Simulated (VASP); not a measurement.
Here is a VASP 6.6.1 calculation.

Contents of INCAR:

```
  PREC = Accurate
  ENCUT = 520
  EDIFF = 1E-6
  ISMEAR = 0
  SIGMA = 0.1
  LREAL = False
  LASPH = True
  NELM = 80
  ALGO = Fast
  ISIF = 2
  LWAVE = False
  LCHARG = False
  GGA = PS
  NBANDS = 26
```

File KPOINTS:

```
regular mesh
0
Gamma
  8 8 4
```

POSCAR

```
Cs
1.0
    3.9069037404     -3.5770750249      0.0000000000
    3.9069037404      3.5770750249      0.0000000000
    0.0000000000      0.0000000000     15.6355463538
Cs
4
Direct
    0.7506629955      0.2493370045      0.1249668424
    0.7493370045      0.2506629955      0.6249668424
    0.2493370045      0.7506629955      0.8750331576
    0.2506629955      0.7493370045      0.3750331576
```

Potentials or basis: VASP PAW PBE potentials, release 64 (Cs_sv).

Command:

```console
$ cat potpaw_PBE.64/Cs_sv/POTCAR > POTCAR
$ mpirun -np 1 vasp_std > vasp.out
```

(1) What does it give for the band gap on the k mesh?

(2) Estimate the pressure.

Answers

(1) zero (bands 18 and 19 overlap by 1.36 eV).

(2) 0.0 GPa.

Caveat: the PAW data sets were made with another functional, which shifts forces and pressure a little; spin-orbit coupling is left out, which moves the levels of the heavy elements.

Cost: the PBEsol single point behind this (4 atoms in its input) took 8.9 min (wall time) on one MPI rank of Intel Xeon Platinum 8559C (Emerald Rapids). The host was shared with other jobs.
